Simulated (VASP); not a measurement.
# BAs in VASP: single point with PBE+D3(BJ)

Aim: the single point of BAs with PBE+D3(BJ).

Program: VASP 6.6.1. These are calculated values, not measurements. Logs are shortened: lines on timing, memory, paths and dates and some standing lists are left out, and cuts for length are marked.

### 1 The cell of the first run

The cell holds a slab with vacuum, 4 atoms: a = 3.375 Å, b = 3.375 Å, c = 17.500 Å, α = 90.00°, β = 90.00°, γ = 120.00°.

### 2 Single point, PBE+D3(BJ) (layers slid over each other, then relaxed in part)

INCAR

```
SYSTEM = BAs
PREC     = Accurate       ! precision mode
ENCUT    = 420            ! plane-wave cutoff, eV
EDIFF    = 1E-6           ! SCF threshold, eV
ISMEAR   = 0              ! smearing method
SIGMA    = 0.05           ! smearing width, eV
LREAL    = .FALSE.        ! projectors in reciprocal space
LASPH    = .TRUE.         ! aspherical terms in the spheres
NELM     = 120            ! most SCF steps
ALGO     = Normal         ! electronic algorithm
ISIF     = 2              ! what is computed and relaxed
LWAVE    = .FALSE.        ! write WAVECAR
LCHARG   = .FALSE.        ! write CHGCAR
LDIPOL   = .TRUE.       
IDIPOL   = 3            
DIPOL    = 0.5 0.5 0.364
GGA      = PE             ! functional
IVDW     = 12             ! dispersion correction
NBANDS   = 16             ! bands
GGA_COMPAT= .FALSE.      
NELMDL   = -8
```

KPOINTS

```
Automatic mesh
0
G
  9 9 1
  0 0 0
```

POSCAR

```
BAs
1.0
    3.3752581874      0.0000000000      0.0000000000
   -1.6876290937      2.9230593346      0.0000000000
    0.0000000000      0.0000000000     17.5000000000
B As
2 2
Direct
    0.3333333333      0.6666666667      0.2571428571
    0.5000000000      1.3333333333      0.4691477851
    0.6666666667      0.3333333333      0.2590497015
    0.8333333333      1.0000000000      0.4701601490
```

Potentials or basis: VASP PAW PBE potentials, release 64 (B, As).

On the command line:

```bash
$ cat potpaw_PBE.64/B/POTCAR potpaw_PBE.64/As/POTCAR > POTCAR
$ mpirun -np 1 vasp_std > vasp.out
```

OUTCAR:

```text
SYSTEM = BAs
   PREC = Accurate
   ENCUT = 420
   EDIFF = 1E-6
   ISMEAR = 0
   LREAL = .FALSE.
   LASPH = .TRUE.
   NELM = 120
   ISIF = 2
   GGA = PE
   IVDW = 12
   NELMDL = -8
 IVDW          = 12

 ion  position               nearest neighbor table
   1  0.333  0.667  0.257-   3 1.95   3 1.95   3 1.95
   2  0.500  0.333  0.469-   4 1.95   4 1.95   4 1.95
   3  0.667  0.333  0.259-   1 1.95   1 1.95   1 1.95
   4  0.833  0.000  0.470-   2 1.95   2 1.95   2 1.95

  LATTYP: Found a hexagonal cell.
 ALAT       =     3.3752581874
 C/A-ratio  =     5.1847885490

  Lattice vectors:

 A1 = (   3.3752581874,   0.0000000000,   0.0000000000)
 A2 = (  -1.6876290937,   2.9230593346,   0.0000000000)
 A3 = (   0.0000000000,   0.0000000000,  17.5000000000)

Analysis of symmetry for initial positions (statically):
=====================================================================
 Subroutine PRICEL returns:
 Original cell was already a primitive cell.

 Routine SETGRP: Setting up the symmetry group for a
 hexagonal supercell.

 Subroutine GETGRP returns: Found  1 space group operations
 (whereof  1 operations were pure point group operations)
 out of a pool of 24 trial point group operations.

The static configuration has the point symmetry C_1 .

Analysis of symmetry for dynamics (positions and initial velocities):
=====================================================================
 Subroutine PRICEL returns:
 Original cell was already a primitive cell.

 Routine SETGRP: Setting up the symmetry group for a
 hexagonal supercell.

 Subroutine GETGRP returns: Found  1 space group operations
 (whereof  1 operations were pure point group operations)
 out of a pool of 24 trial point group operations.

The dynamic configuration has the point symmetry C_1 .

 Subroutine INISYM returns: Found  1 space group operations
 (whereof  1 operations are pure point group operations),
 and found     1 'primitive' translations

----------------------------------------------------------------------------------------

                                     Primitive cell

  volume of cell :     172.6564

  direct lattice vectors                    reciprocal lattice vectors
     3.375258187  0.000000000  0.000000000     0.296273631  0.171053661  0.000000000
    -1.687629094  2.923059335  0.000000000     0.000000000  0.342107322  0.000000000
     0.000000000  0.000000000 17.500000000     0.000000000  0.000000000  0.057142857

  length of vectors
     3.375258187  3.375258187 17.500000000     0.342107322  0.342107322  0.057142857

  position of ions in fractional coordinates (direct lattice)
     0.333333333  0.666666667  0.257142857
     0.500000000  0.333333333  0.469147785
     0.666666667  0.333333333  0.259049701
     0.833333333  0.000000000  0.470160149

  ion indices of the primitive-cell ions
   primitive index   ion index
                 1           1
                 2           2
                 3           3
                 4           4

----------------------------------------------------------------------------------------

 KPOINTS: Automatic mesh

Automatic generation of k-mesh.
 Grid dimensions read from file:
 generate k-points for:    9    9    1

 Generating k-lattice:

  Cartesian coordinates                     Fractional coordinates (reciprocal lattice)
     0.032919292  0.019005962  0.000000000     0.111111111 -0.000000000  0.000000000
     0.000000000  0.038011925  0.000000000     0.000000000  0.111111111  0.000000000
     0.000000000  0.000000000  0.057142857     0.000000000  0.000000000  1.000000000

  Length of vectors
     0.038011925  0.038011925  0.057142857

  Shift w.r.t. Gamma in fractional coordinates (k-lattice)
     0.000000000  0.000000000  0.000000000

 Subroutine IBZKPT returns following result:
 ===========================================

 Found     41 irreducible k-points:

 Following reciprocal coordinates:
            Coordinates               Weight
  0.000000  0.000000  0.000000      1.000000
  0.111111 -0.000000  0.000000      2.000000
  0.000000  0.111111  0.000000      2.000000
 -0.111111  0.111111  0.000000      2.000000
  0.222222 -0.000000  0.000000      2.000000
  0.000000  0.222222  0.000000      2.000000
[... 16 lines left out ...]
  0.333333  0.111111  0.000000      2.000000
 -0.111111  0.444444  0.000000      2.000000
 [... further k-points ...]
   k-points           NKPTS =     41   k-points in BZ     NKDIM =     41   number of bands    NBANDS=     16
   number of dos      NEDOS =    301   number of ions     NIONS =      4
   total plane-waves  NPLWV =  69120
   dimension x,y,z NGX =    24 NGY =   24 NGZ =  120
   dimension x,y,z NGXF=    48 NGYF=   48 NGZF=  240
   ions per type =               2   2
   NGX,Y,Z   is equivalent  to a cutoff of  11.82, 11.82, 11.40 a.u.
   NGXF,Y,Z  is equivalent  to a cutoff of  23.64, 23.64, 22.80 a.u.
 SYSTEM =  BAs
   PREC   = accura    normal or accurate (medium, high low for compatibility)
   ISTART =      0    job   : 0-new  1-cont  2-samecut
   ICHARG =      2    charge: 1-file 2-atom 10-const
   ISPIN  =      1    spin polarized calculation?
   LNONCOLLINEAR =      F non collinear calculations
   LSORBIT =      F    spin-orbit coupling
   LASPH  =      T    aspherical Exc in radial PAW
   ENCUT  =  420.0 eV  30.87 Ry    5.56 a.u.   5.64  5.64 29.24*2*pi/ulx,y,z
   NELM   =    120;   NELMIN=  2; NELMDL= -8     # of ELM steps
   EDIFF  = 0.1E-05   stopping-criterion for ELM
   LREAL  =      F    real-space projection
   EDIFFG = 0.1E-04   stopping-criterion for IOM
   NSW    =      0    number of steps for IOM
   IBRION =     -1    ionic relax: 0-MD 1-quasi-New 2-CG
   NFREE  =      0    steps in history (QN), initial steepest desc. (CG)
   ISIF   =      2    stress and relaxation
   ISYM   =      2    0-nonsym 1-usesym 2-fastsym
   POTIM  = 0.5000    time-step for ionic-motion
   TEBEG  =    0.0;   TEEND  =   0.0 temperature during run
   PSTRESS=    0.0 pullay stress
   NELECT =      16.0000    total number of electrons
   NUPDOWN=      -1.0000    fix difference up-down
   EMIN   =  10.00;   EMAX   =-10.00  energy-range for DOS
   EFERMI =   0.00;   METHOD = LEGACY
   ISMEAR =     0;   SIGMA  =   0.05  broadening in eV -4-tet -1-fermi 0-gaus
   EFERMI_NEDOS =   21; number of points for ismear=-14 and -15
   IALGO  =     38    algorithm
   IMIX   =      4    mixing-type and parameters
     AMIX     =   0.40;   BMIX     =  1.00
     AMIX_MAG =   1.60;   BMIX_MAG =  1.00
  volume/ion in A,a.u.               =      43.16       291.29
  Fermi-wavevector in a.u.,A,eV,Ry     =   0.740833  1.399972  7.467343  0.548834
  Thomas-Fermi vector in A             =   1.835330
   LORBIT       =      0    0 simple, 1 ext, 2 COOP (PROOUT), +10 PAW based schemes
   GGA     = PE    functional components
   LHFCALC =     F    Hartree Fock is set to
   AEXX    =    0.0000 exact exchange contribution
   IVDW    =    12    specifies the selected vdW correction
   LEPSILON=     F    determine dielectric tensor
   LRPA    =     F    only Hartree local field effects (RPA)
 non-spin polarized calculation
 Gauss-broadening in eV      SIGMA  =   0.05
  energy-cutoff  :      420.00
  volume of cell :      172.66
 maximum number of plane-waves:      3407
   NGX = 11   NGY = 11   NGZ = 59

 dipolmoment           0.000000      0.000000     -0.008254 electrons x Angstroem

 number of electron      16.0000000 magnetization

 dipolmoment           0.000000      0.000000      0.004397 electrons x Angstroem

 Free energy of the ion-electron system (eV)
  ---------------------------------------------------
  ext. energy  EPLUGINS =         0.00000000
  ---------------------------------------------------
  free energy    TOTEN  =       -21.24709812 eV

  energy without entropy =      -21.24709812  energy(sigma->0) =      -21.24709812

 E-fermi :  -1.2340     XC(G=0):  -4.3834

 val. band max:       -1.5199326753   @ k =   0.3333   0.3333   0.0000
 cond. band min:      -0.8888584199   @ k =   0.3333   0.3333   0.0000
 fundamental gap:      0.6310742554
 Fermi energy:        -1.2339668024

 k-point     1 :       0.0000    0.0000    0.0000
  band No.  band energies     occupation
      1     -15.5259      2.00000
      2     -15.3024      2.00000
      3      -6.1449      2.00000
      4      -4.8422      2.00000
      5      -3.1235      2.00000
      6      -3.1166      2.00000
[... 8 lines left out ...]
     15       3.3307      0.00000
     16       3.3645      0.00000

 k-point     2 :       0.1111   -0.0000    0.0000
  band No.  band energies     occupation
      1     -15.3533      2.00000
      2     -15.1315      2.00000
      3      -5.9484      2.00000
      4      -4.6534      2.00000
      5      -4.1789      2.00000
      6      -4.0660      2.00000
[... 8 lines left out ...]
     15       3.9418      0.00000
     16       4.0345      0.00000

 k-point     3 :       0.0000    0.1111    0.0000
  band No.  band energies     occupation
      1     -15.3531      2.00000
      2     -15.1317      2.00000
      3      -5.9477      2.00000
      4      -4.6551      2.00000
      5      -4.1815      2.00000
      6      -4.0631      2.00000
[... 8 lines left out ...]
     15       3.9678      0.00000
     16       4.0503      0.00000
[... 362 lines left out ...]
 k-point    23 :       0.3333    0.1111    0.0000
  band No.  band energies     occupation
      1     -13.5152      2.00000
      2     -13.3207      2.00000
      3      -8.9776      2.00000
      4      -8.8185      2.00000
      5      -5.7051      2.00000
      6      -5.5781      2.00000
[... 8 lines left out ...]
     15       6.2582      0.00000
     16       6.7723      0.00000

 k-point    24 :      -0.1111    0.4444    0.0000
  band No.  band energies     occupation
      1     -13.5059      2.00000
      2     -13.3300      2.00000
      3      -8.9747      2.00000
      4      -8.8226      2.00000
      5      -5.7050      2.00000
      6      -5.5796      2.00000
[... 8 lines left out ...]
     15       6.3006      0.00000
     16       6.7963      0.00000

 [... further k-points ...]

------------------------ aborting loop because EDIFF is reached ----------------------------------------

 vacuum level on the upper side and lower side of the slab       (xc-potential included)        -0.078        -0.150

 Edisp (eV)   -0.73980

 E8    (eV) :    -0.3036

  FORCE on cell =-STRESS in cart. coord.  units (eV):
  Direction    XX          YY          ZZ          XY          YZ          ZX
  --------------------------------------------------------------------------------------
  -------------------------------------------------------------------------------------
  Total       0.13413     0.16458    -0.02282    -0.07444    -0.05855     0.13345
  in kB       1.24466     1.52726    -0.21174    -0.69073    -0.54329     1.23837
  external pressure =        0.85 kB  Pullay stress =        0.00 kB

 VOLUME and BASIS-vectors are now :
 -----------------------------------------------------------------------------
  energy-cutoff  :      420.00
  volume of cell :      172.66
      direct lattice vectors                 reciprocal lattice vectors
     3.375258187  0.000000000  0.000000000     0.296273631  0.171053661  0.000000000
    -1.687629094  2.923059335  0.000000000     0.000000000  0.342107322  0.000000000
     0.000000000  0.000000000 17.500000000     0.000000000  0.000000000  0.057142857

 POSITION                                       TOTAL-FORCE (eV/Angst)
 -----------------------------------------------------------------------------------
     -0.00000      1.94871      4.50000         0.022973     -0.015063     -0.001684
      1.12509      0.97435      8.21009        -0.029142      0.016309     -0.002395
      1.68763      0.97435      4.53337        -0.059159      0.030959      0.001851
      2.81272      0.00000      8.22780         0.065328     -0.032206      0.002228
 -----------------------------------------------------------------------------------
    total drift:                                0.000009     -0.000003      0.000005

  FREE ENERGIE OF THE ION-ELECTRON SYSTEM (eV)
  ---------------------------------------------------
  free  energy   TOTEN  =       -21.9868979972 eV

  energy  without entropy=      -21.9868979972  energy(sigma->0) =      -21.98689800

 vacuum level on the upper side and lower side of the slab         3.338         3.265
```

It took 70 s on 1 thread of Intel Xeon (Emerald Rapids), shared host; peak memory 0.29 GiB.

What came out:

* Free energy: -21.9869 eV
* Largest force: 0.073 eV/Å
* Band gap on the k mesh: 0.63 eV
* Dispersion energy per atom: -0.185 eV

Forces on the atoms (eV/Å):
```
B    0.023 -0.015 -0.002
B   -0.029  0.016 -0.002
As  -0.059  0.031  0.002
As   0.065 -0.032  0.002
```

Levels at points of the mesh, in eV from the valence-band top:
| k point | band 5 | band 6 | band 7 | band 8 | band 9 | band 10 | band 11 | band 12 |
| --- | --- | --- | --- | --- | --- | --- | --- | --- |
| (0.00, 0.00, 0.00) | -1.60 | -1.60 | -1.51 | -1.50 | 3.64 | 3.74 | 3.91 | 4.42 |

Caveat: the cell differs from its parent crystal (layers slid over each other, then relaxed in part); semilocal functionals underestimate gaps, and a narrow one can read as zero.
